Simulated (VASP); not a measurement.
Here is a VASP 6.6.1 calculation.

Contents of INCAR:

```
SYSTEM = Cd4Se
  PREC = Accurate
  ENCUT = 500
  EDIFF = 1E-7
  ISMEAR = 0
  SIGMA = 0.1
  LREAL = .FALSE.
  LASPH = .TRUE.
  NELM = 120
  ALGO = Normal
  ISIF = 4
  LWAVE = .FALSE.
  LCHARG = .FALSE.
  GGA = PE
  IBRION = 2
  NSW = 50
  EDIFFG = -0.01
  GGA_COMPAT = .FALSE.
  NELMIN = 4
```

KPOINTS

```
regular mesh
0
G
  8 8 4
  0 0 0
```

File POSCAR:

```
Cd4Se
1.0
    4.3295618194      0.0000000000      0.0000000000
    0.0000000000      4.3295618194      0.0000000000
    0.0000000000      0.0000000000      7.9730746580
Cd Se
4 1
Direct
    0.5000000000      0.0000000000      0.7846580944
    0.0000000000      0.5000000000      0.2153419056
    0.0000000000      0.0000000000      0.5000000000
    0.5000000000      0.5000000000      0.5000000000
    0.0000000000      0.0000000000      0.0000000000
```

Potentials or basis: VASP PAW PBE potentials, release 64 (Cd, Se).

Run with:

```bash
$ cat potpaw_PBE.64/Cd/POTCAR potpaw_PBE.64/Se/POTCAR > POTCAR
$ mpirun -np 1 vasp_std > vasp.out
```

Question: What does it give for the band gap on the k mesh?

Answer: Zero (bands 27 and 28 overlap by 3.29 eV).

Final structure:
```
CELL_PARAMETERS angstrom
4.33903 0.00000 0.00000
0.00000 4.33903 0.00000
0.00000 0.00000 7.93830
ATOMIC_POSITIONS crystal
Cd 0.50000 0.00000 0.78505
Cd 0.00000 0.50000 0.21495
Cd 0.00000 0.00000 0.50000
Cd 0.50000 0.50000 0.50000
Se 0.00000 0.00000 0.00000
```

Time and hardware: the PBE cell relaxation behind this (5 atoms in its input) took 6.8 min of wall time on one MPI rank of virtual AMD Turin. The host was shared with other jobs.
